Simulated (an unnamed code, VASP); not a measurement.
## As in VASP and in the unnamed code

```
As
1.0
     4.80734    0.00000    0.00000
     0.00000    3.61573    0.00000
     0.00000    0.00000   28.27037
As
4
Direct
  0.07574 0.00000 0.37776
  0.42426 0.50000 0.37776
  0.57574 0.50000 0.29432
  0.92426 0.00000 0.29432
```

Change from the starting cell: uniaxial_y strain -0.5%.

Alike in both runs: task single point; functional r2SCAN; k mesh 6 × 8 × 1; no spin polarisation.

|  | VASP | unnamed code |
| --- | --- | --- |
| version | VASP 6.6.1 | unnamed code |
| potentials or method | VASP PAW PBE potentials, release 64 (As) | plane waves, PAW |
| plane-wave cutoff (eV) | 520 | 500 |
| occupations | gaussian, width 0.01 eV | fixed |
| valence electrons in the cell | 20 | 60 |

|  | VASP | unnamed code | unnamed code less VASP |
| --- | --- | --- | --- |
| gap on the k mesh at the Fermi level (eV) | 1.10 | 1.10 | +0.008 |
| rms of the force components (eV/Å) | 0.019 | 0.002 | -0.0165 |

VASP's potentials were made for PBE, not for r2SCAN. Atom by atom the forces differ by 0.021 eV/Å (rms over components). VASP's potentials hold 20 valence electrons a cell and the unnamed code's 60, so a difference there can come from the potentials and not from the codes. The unnamed code's warnings: xc potential rough in thin density.

How long it took:

|  | VASP | unnamed code |
| --- | --- | --- |
| wall time | not given | 5.6 s |
| run on | 1 core | 4 threads |
| processor | Intel Xeon 8259CL | AMD EPYC 9R45 (Zen 5) |
| launch command | `mpirun -np 1 vasp_std > vasp.out` | `dft run input.yaml --threads 4 --pin off --max-ram 5529MiB --backend cpu --events-out ev --progress --plain --runs-dir out` |

Each time is that of a single run on a shared host, so it is rough. A time includes anything else that the run computed. The unnamed code was a development build. These times show the scale of the cost.
